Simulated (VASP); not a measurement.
Write the native input for VASP 6.6.1 that does the following.

```yaml
Task: single point
Functional: r2SCAN
Potentials_or_basis: VASP PAW PBE potentials, release 64 (Hf_pv, O)
Cutoff: 660 eV
k_mesh: 2 × 2 × 4
Occupations: gaussian, width 0.01 eV
Spin: no spin polarisation
Dipole_correction: no
Further_INCAR_settings: LREAL = Auto; ALGO = Normal; EDIFF = 1e-06; NBANDS = 206
```

The system is HfO2.

```
CELL_PARAMETERS angstrom
10.18835 0.00000 0.00000
0.00000 10.30129 0.00000
-0.87617 0.00000 5.20295
ATOMIC_POSITIONS crystal
Hf 0.13844 0.23389 0.70085
Hf 0.36583 0.47803 0.79011
Hf 0.36939 0.27158 0.29177
Hf 0.14093 0.02534 0.20767
Hf 0.13936 0.72782 0.71139
Hf 0.36400 0.98309 0.79035
Hf 0.35961 0.76862 0.28462
Hf 0.13789 0.51792 0.21601
Hf 0.63624 0.23543 0.70950
Hf 0.86109 0.47815 0.79058
Hf 0.86124 0.26755 0.30770
Hf 0.63057 0.00697 0.20698
Hf 0.63833 0.73231 0.71702
Hf 0.86127 0.97847 0.79175
Hf 0.85748 0.77356 0.30250
Hf 0.63875 0.52005 0.20594
O 0.22631 0.36748 0.97580
O 0.27428 0.11609 0.50999
O 0.26961 0.12781 0.02012
O 0.22274 0.37900 0.46845
O 0.03387 0.16630 0.35195
O 0.46250 0.41383 0.13847
O 0.46384 0.32609 0.64299
O 0.03850 0.07607 0.85231
O 0.21666 0.86702 0.97135
O 0.26778 0.62865 0.50316
O 0.27489 0.62670 0.03398
O 0.21620 0.88290 0.47303
O 0.03357 0.66277 0.35111
O 0.46135 0.91507 0.15643
O 0.47304 0.82528 0.66531
O 0.03790 0.58274 0.84857
O 0.72342 0.37271 0.97703
O 0.77542 0.12255 0.52876
O 0.77424 0.12729 0.03613
O 0.72608 0.37491 0.49620
O 0.53723 0.16309 0.33735
O 0.96699 0.41215 0.14573
O 0.96073 0.33265 0.66214
O 0.53248 0.07899 0.85132
O 0.72093 0.86814 0.97554
O 0.77270 0.61957 0.50946
O 0.77738 0.62893 0.01269
O 0.71498 0.87871 0.48695
O 0.53130 0.66350 0.34194
O 0.96838 0.91182 0.16122
O 0.96463 0.83821 0.65399
O 0.53327 0.57888 0.84104
```

These files were run (other wordings do the same):

POSCAR

```
HfO2
1.0
   10.1883500000      0.0000000000      0.0000000000
    0.0000000000     10.3012900000      0.0000000000
   -0.8761690000      0.0000000000      5.2029530000
Hf O
16 32
Direct
    0.1384400000      0.2338860000      0.7008460000
    0.3658280000      0.4780260000      0.7901100000
    0.3693900000      0.2715790000      0.2917680000
    0.1409320000      0.0253430000      0.2076730000
    0.1393550000      0.7278200000      0.7113890000
    0.3640030000      0.9830920000      0.7903470000
    0.3596070000      0.7686200000      0.2846150000
    0.1378920000      0.5179160000      0.2160080000
    0.6362380000      0.2354270000      0.7094960000
    0.8610860000      0.4781470000      0.7905780000
    0.8612390000      0.2675540000      0.3076980000
    0.6305650000      0.0069660000      0.2069760000
    0.6383260000      0.7323090000      0.7170180000
    0.8612700000      0.9784700000      0.7917480000
    0.8574780000      0.7735650000      0.3024960000
    0.6387500000      0.5200460000      0.2059370000
    0.2263070000      0.3674820000      0.9757970000
    0.2742810000      0.1160900000      0.5099860000
    0.2696140000      0.1278100000      0.0201150000
    0.2227410000      0.3790050000      0.4684530000
    0.0338690000      0.1663040000      0.3519470000
    0.4624970000      0.4138270000      0.1384700000
    0.4638420000      0.3260910000      0.6429860000
    0.0385050000      0.0760720000      0.8523070000
    0.2166600000      0.8670160000      0.9713520000
    0.2677840000      0.6286500000      0.5031640000
    0.2748890000      0.6266980000      0.0339760000
    0.2162040000      0.8828990000      0.4730330000
    0.0335710000      0.6627740000      0.3511090000
    0.4613530000      0.9150730000      0.1564260000
    0.4730440000      0.8252810000      0.6653090000
    0.0379030000      0.5827430000      0.8485650000
    0.7234240000      0.3727090000      0.9770280000
    0.7754190000      0.1225540000      0.5287640000
    0.7742420000      0.1272890000      0.0361330000
    0.7260800000      0.3749100000      0.4961960000
    0.5372270000      0.1630920000      0.3373500000
    0.9669910000      0.4121480000      0.1457300000
    0.9607310000      0.3326550000      0.6621440000
    0.5324780000      0.0789920000      0.8513240000
    0.7209340000      0.8681410000      0.9755390000
    0.7726960000      0.6195650000      0.5094640000
    0.7773750000      0.6289280000      0.0126850000
    0.7149760000      0.8787070000      0.4869470000
    0.5313000000      0.6635040000      0.3419440000
    0.9683840000      0.9118230000      0.1612210000
    0.9646300000      0.8382110000      0.6539940000
    0.5332720000      0.5788810000      0.8410430000
```

INCAR.step1

```
SYSTEM = HfO2
PREC     = Accurate       ! precision mode
ENCUT    = 660            ! plane-wave cutoff, eV
ISMEAR   = 0              ! smearing method
SIGMA    = 0.01           ! smearing width, eV
LREAL    = Auto         
LASPH    = .TRUE.         ! aspherical terms in the spheres
NELM     = 120            ! most SCF steps
NBANDS   = 206            ! bands
GGA      = PE             ! functional
ALGO     = Normal         ! electronic algorithm
EDIFF    = 1E-5           ! SCF threshold, eV
LWAVE    = .TRUE.         ! write WAVECAR
LCHARG   = .FALSE.        ! write CHGCAR
GGA_COMPAT= .FALSE.      
KPAR     = 4
```

INCAR.step2

```
SYSTEM = HfO2
PREC     = Accurate       ! precision mode
ENCUT    = 660            ! plane-wave cutoff, eV
EDIFF    = 1E-6           ! SCF threshold, eV
ISMEAR   = 0              ! smearing method
SIGMA    = 0.01           ! smearing width, eV
LREAL    = Auto         
LASPH    = .TRUE.         ! aspherical terms in the spheres
NELM     = 120            ! most SCF steps
ALGO     = Normal         ! electronic algorithm
ISIF     = 2              ! what is computed and relaxed
LWAVE    = .FALSE.        ! write WAVECAR
LCHARG   = .TRUE.         ! write CHGCAR
METAGGA  = R2SCAN         ! meta-GGA
LMIXTAU  = .TRUE.       
LVHAR    = .TRUE.       
NBANDS   = 206            ! bands
ISTART   = 1            
GGA_COMPAT= .FALSE.      
KPAR     = 4
```

KPOINTS

```
regular mesh
0
G
  2 2 4
  0 0 0
```

Potentials or basis: VASP PAW PBE potentials, release 64 (Hf_pv, O).

Run with:

```sh
$ cat potpaw_PBE.64/Hf_pv/POTCAR potpaw_PBE.64/O/POTCAR > POTCAR
$ cp INCAR.step1 INCAR
$ mpirun -np 4 vasp_std > vasp.out
$ cp INCAR.step2 INCAR
$ mpirun -np 4 vasp_std > vasp.out
```

Results of the run:

| Quantity | Value |
| --- | --- |
| Pressure | 1.6 GPa |
| Largest force | 3.166 eV/Å |
| Band gap on the k mesh | 4.25 eV |

Caveat: the PAW data sets were made with another functional, which shifts forces and pressure a little; spin-orbit coupling is left out, which moves the levels of the heavy elements.

Wall time 81 min on 4 MPI ranks on AMD EPYC 9R14 (Zen 4), on a shared host, peak memory 1.7 GiB a rank.
